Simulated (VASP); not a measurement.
# Ga (Cmce) in VASP: single point with r2SCAN

Aim: the single point of Ga with r2SCAN.

Program: VASP 6.6.1. These are calculated values, not measurements. Logs are shortened: lines on timing, memory, paths and dates and some standing lists are left out, and cuts for length are marked.

### Step 1. The cell of the first run

It takes space group Cmce (No. 64, orthorhombic). Conventional cell: a = 4.523 Å, b = 7.661 Å, c = 4.524 Å, α = 90.00°, β = 90.00°, γ = 90.00°. Ga (site symmetry m) has 7 Ga at 2.51 to 2.79 Å within 3.3 Å.

### Step 2. Single point, r2SCAN

Input file POSCAR:

```
Ga
1.0
    2.2615000000     -3.8305000000      0.0000000000
    2.2615000000      3.8305000000      0.0000000000
    0.0000000000      0.0000000000      4.5240000000
Ga
4
Direct
    0.8440116206      0.1559883794      0.0839872892
    0.6559883794      0.3440116206      0.5839872892
    0.1559883794      0.8440116206      0.9160127108
    0.3440116206      0.6559883794      0.4160127108
```

Input file INCAR.step1:

```
SYSTEM = Ga
ALGO = Normal ; EDIFF = 1E-4
ENCUT = 520 ; GGA = PE
ISMEAR = 0 ; LASPH = .TRUE.
LCHARG = .FALSE. ; LREAL = .FALSE.
LWAVE = .TRUE. ; NBANDS = 34
NELM = 60 ; PREC = Accurate
SIGMA = 0.05
```

Input file INCAR.step2:

```
SYSTEM = Ga
ALGO = Normal ; EDIFF = 1E-6
ENCUT = 520 ; ISIF = 2
ISMEAR = 0 ; ISTART = 1
LASPH = .TRUE. ; LCHARG = .FALSE.
LMIXTAU = .TRUE. ; LREAL = .FALSE.
LWAVE = .FALSE. ; METAGGA = R2SCAN
NBANDS = 34 ; NELM = 60
PREC = Accurate ; SIGMA = 0.05
```

Input file KPOINTS:

```
k-points
0
G
  10 10 10
  0 0 0
```

Potentials or basis: VASP PAW PBE potentials, release 64 (Ga_d).

Launch:

```console
$ cat potpaw_PBE.64/Ga_d/POTCAR > POTCAR
$ cp INCAR.step1 INCAR
$ mpirun -np 1 vasp_std > vasp.out
$ cp INCAR.step2 INCAR
$ mpirun -np 1 vasp_std > vasp.out
```

OUTCAR:

```text
SYSTEM = Ga
   EDIFF = 1E-6
   ENCUT = 520
   ISIF = 2
   ISMEAR = 0
   ISTART = 1
   LASPH = .TRUE.
   LREAL = .FALSE.
   METAGGA = R2SCAN
   NELM = 60
   PREC = Accurate

 ion  position               nearest neighbor table
   1  0.844  0.156  0.084-   3 2.51   2 2.68   2 2.68   4 2.71   4 2.71   3 2.79   3 2.79
   2  0.656  0.344  0.584-   4 2.51   1 2.68   1 2.68   3 2.71   3 2.71   4 2.79   4 2.79
   3  0.156  0.844  0.916-   1 2.51   4 2.68   4 2.68   2 2.71   2 2.71   1 2.79   1 2.79
   4  0.344  0.656  0.416-   2 2.51   3 2.68   3 2.68   1 2.71   1 2.71   2 2.79   2 2.79

  LATTYP: Found a base centered orthorhombic cell.
 ALAT       =     4.5230000000
 B/A-ratio  =     1.6937873093
 C/A-ratio  =     1.0002210922

  Lattice vectors:

 A1 = (   2.2615000000,  -3.8305000000,   0.0000000000)
 A2 = (   2.2615000000,   3.8305000000,   0.0000000000)
 A3 = (   0.0000000000,   0.0000000000,   4.5240000000)

Analysis of symmetry for initial positions (statically):
=====================================================================
 Subroutine PRICEL returns:
 Original cell was already a primitive cell.

 Routine SETGRP: Setting up the symmetry group for a
 base centered orthorhombic supercell.

 Subroutine GETGRP returns: Found  8 space group operations
 (whereof  4 operations were pure point group operations)
 out of a pool of  8 trial point group operations.

The static configuration has the point symmetry C_2h.
 The point group associated with its full space group is D_2h.

Analysis of symmetry for dynamics (positions and initial velocities):
=====================================================================
 Subroutine PRICEL returns:
 Original cell was already a primitive cell.

 Routine SETGRP: Setting up the symmetry group for a
 base centered orthorhombic supercell.

 Subroutine GETGRP returns: Found  8 space group operations
 (whereof  4 operations were pure point group operations)
 out of a pool of  8 trial point group operations.

The dynamic configuration has the point symmetry C_2h.
 The point group associated with its full space group is D_2h.

 Subroutine INISYM returns: Found  8 space group operations
 (whereof  4 operations are pure point group operations),
 and found     1 'primitive' translations

----------------------------------------------------------------------------------------

                                     Primitive cell

  volume of cell :      78.3799

  direct lattice vectors                    reciprocal lattice vectors
[... 93 lines left out ...]
   EDIFFG = 0.1E-04   stopping-criterion for IOM
   NSW    =      0    number of steps for IOM
   IBRION =     -1    ionic relax: 0-MD 1-quasi-New 2-CG
   NFREE  =      0    steps in history (QN), initial steepest desc. (CG)
   ISIF   =      2    stress and relaxation
   ISYM   =      2    0-nonsym 1-usesym 2-fastsym
   POTIM  = 0.5000    time-step for ionic-motion
   TEBEG  =    0.0;   TEEND  =   0.0 temperature during run
   PSTRESS=    0.0 pullay stress
   NELECT =      52.0000    total number of electrons
   NUPDOWN=      -1.0000    fix difference up-down
   EMIN   =  10.00;   EMAX   =-10.00  energy-range for DOS
   EFERMI =   0.00;   METHOD = LEGACY
   ISMEAR =     0;   SIGMA  =   0.05  broadening in eV -4-tet -1-fermi 0-gaus
   EFERMI_NEDOS =   21; number of points for ismear=-14 and -15
   IALGO  =     38    algorithm
   IMIX   =      4    mixing-type and parameters
     AMIX     =   0.40;   BMIX     =  1.00
     AMIX_MAG =   1.60;   BMIX_MAG =  1.00
  volume/ion in A,a.u.               =      19.59       132.23
  Fermi-wavevector in a.u.,A,eV,Ry     =   1.427823  2.698194 27.737908  2.038679
  Thomas-Fermi vector in A             =   2.547951
   LORBIT       =      0    0 simple, 1 ext, 2 COOP (PROOUT), +10 PAW based schemes
   METAGGA = R2SCAN    functional components
   LHFCALC =     F    Hartree Fock is set to
   AEXX    =    0.0000 exact exchange contribution
   IVDW    =     0    specifies the selected vdW correction
   LEPSILON=     F    determine dielectric tensor
   LRPA    =     F    only Hartree local field effects (RPA)
 non-spin polarized calculation
 Gauss-broadening in eV      SIGMA  =   0.05
  energy-cutoff  :      520.00
  volume of cell :       78.38
 maximum number of plane-waves:      2131
 NGX is ok and might be reduce to    36

 number of electron      52.0000002 magnetization

 Free energy of the ion-electron system (eV)
  ---------------------------------------------------
  ext. energy  EPLUGINS =         0.00000000
  ---------------------------------------------------
  free energy    TOTEN  =       -45.76167983 eV

  energy without entropy =      -45.76094133  energy(sigma->0) =      -45.76131058

 E-fermi :   4.8608     XC(G=0): -11.6504

 val. band max:        4.8576245755   @ k =  -0.2000   0.2000   0.4000
 cond. band min:       4.8756011467   @ k =  -0.2000   0.2000   0.2000
 fundamental gap:      0.0179765712
 Fermi energy:         4.8608255770

 k-point     1 :       0.0000    0.0000    0.0000
  band No.  band energies     occupation
      1     -10.7604      2.00000
      2     -10.7533      2.00000
      3     -10.7158      2.00000
      4     -10.6996      2.00000
      5     -10.6806      2.00000
      6     -10.6613      2.00000
[... 877 lines left out ...]
     33      14.4605      0.00000
     34      14.6965      0.00000

 [... further k-points ...]

------------------------ aborting loop because EDIFF is reached ----------------------------------------

  FORCE on cell =-STRESS in cart. coord.  units (eV):
  Direction    XX          YY          ZZ          XY          YZ          ZX
  --------------------------------------------------------------------------------------
  -------------------------------------------------------------------------------------
  Total       -0.4768929     -0.6694590     -0.4190176      0.0000000      0.0000000      0.0000000
  in kB       -9.7482524    -13.6845318     -8.5652135      0.0000000      0.0000000      0.0000000
  external PRESSURE =     -10.6659992 kB  Pullay stress =       0.0000000 kB

 VOLUME and BASIS-vectors are now :
 -----------------------------------------------------------------------------
  energy-cutoff  :      520.00
  volume of cell :       78.38
      direct lattice vectors                 reciprocal lattice vectors
     2.261500000 -3.830500000  0.000000000     0.221092195 -0.130531262  0.000000000
     2.261500000  3.830500000  0.000000000     0.221092195  0.130531262  0.000000000
     0.000000000  0.000000000  4.524000000     0.000000000  0.000000000  0.221043324

 POSITION                                       TOTAL-FORCE (eV/Angst)
 -----------------------------------------------------------------------------------
      2.26150     -2.63547      0.37996         0.000000     -0.007802      0.002848
      2.26150     -1.19503      2.64196         0.000000      0.007802      0.002848
      2.26150      2.63547      4.14404         0.000000      0.007802     -0.002848
      2.26150      1.19503      1.88204         0.000000     -0.007802     -0.002848
 -----------------------------------------------------------------------------------
    total drift:                                0.000000     -0.000000      0.000000

  FREE ENERGIE OF THE ION-ELECTRON SYSTEM (eV)
  ---------------------------------------------------
  free  energy   TOTEN  =       -45.7616798322 eV

  energy  without entropy=      -45.7609413335  energy(sigma->0) =      -45.76131058
```

OUTCAR.step1:

```text
SYSTEM = Ga
   EDIFF = 1E-4
   ENCUT = 520
   GGA = PE
   ISMEAR = 0
   LASPH = .TRUE.
   LREAL = .FALSE.
   NELM = 60
[... 1119 lines left out ...]
      2.26150     -1.19503      2.64196         0.000000      0.018648     -0.014631
      2.26150      2.63547      4.14404         0.000000      0.018648      0.014631
      2.26150      1.19503      1.88204         0.000000     -0.018648      0.014631
 -----------------------------------------------------------------------------------
    total drift:                                0.000000     -0.000000      0.000000

  FREE ENERGIE OF THE ION-ELECTRON SYSTEM (eV)
  ---------------------------------------------------
  free  energy   TOTEN  =       -11.6091408688 eV

  energy  without entropy=      -11.6081918849  energy(sigma->0) =      -11.60866638
```

OSZICAR.step1:

```text
N       E                     dE             d eps       ncg     rms          rms(c)
DAV:   1     0.356244301592E+03    0.35624E+03   -0.25537E+04 12980   0.289E+03
DAV:   2     0.319962624532E+02   -0.32425E+03   -0.31619E+03 13104   0.531E+02
DAV:   3    -0.103125429811E+02   -0.42309E+02   -0.41785E+02 14176   0.150E+02
DAV:   4    -0.116732581486E+02   -0.13607E+01   -0.13546E+01 14876   0.299E+01
DAV:   5    -0.117014631286E+02   -0.28205E-01   -0.28180E-01 15834   0.446E+00    0.249E+00
DAV:   6    -0.116245150853E+02    0.76948E-01   -0.19752E-01 16130   0.600E+00    0.137E+00
DAV:   7    -0.116099383027E+02    0.14577E-01   -0.56475E-02 18420   0.257E+00    0.311E-01
DAV:   8    -0.116089634343E+02    0.97487E-03   -0.13470E-02 13530   0.126E+00    0.464E-02
DAV:   9    -0.116091332965E+02   -0.16986E-03   -0.10362E-03 13872   0.326E-01    0.252E-02
DAV:  10    -0.116091408688E+02   -0.75723E-05   -0.18227E-04  9632   0.153E-01
   1 F= -.11609141E+02 E0= -.11608666E+02  d E =-.948984E-03
```

Run time: 12 min. Hardware: 1 thread of Intel Xeon 6975P-C (Granite Rapids), shared host; peak memory 0.47 GiB.

What came out:

| Quantity | Value |
| --- | --- |
| Free energy | -45.7617 eV |
| Pressure | -1.1 GPa |
| Largest force | 0.008 eV/Å |
| Band gap on the k mesh | zero (bands 26 and 27 overlap by 1.28 eV) |

Forces on the atoms (eV/Å):
```
Ga   0.000 -0.008  0.003
Ga   0.000  0.008  0.003
Ga   0.000  0.008 -0.003
Ga   0.000 -0.008 -0.003
```

Caveat: the PAW data sets were made with another functional, which shifts forces and pressure a little.
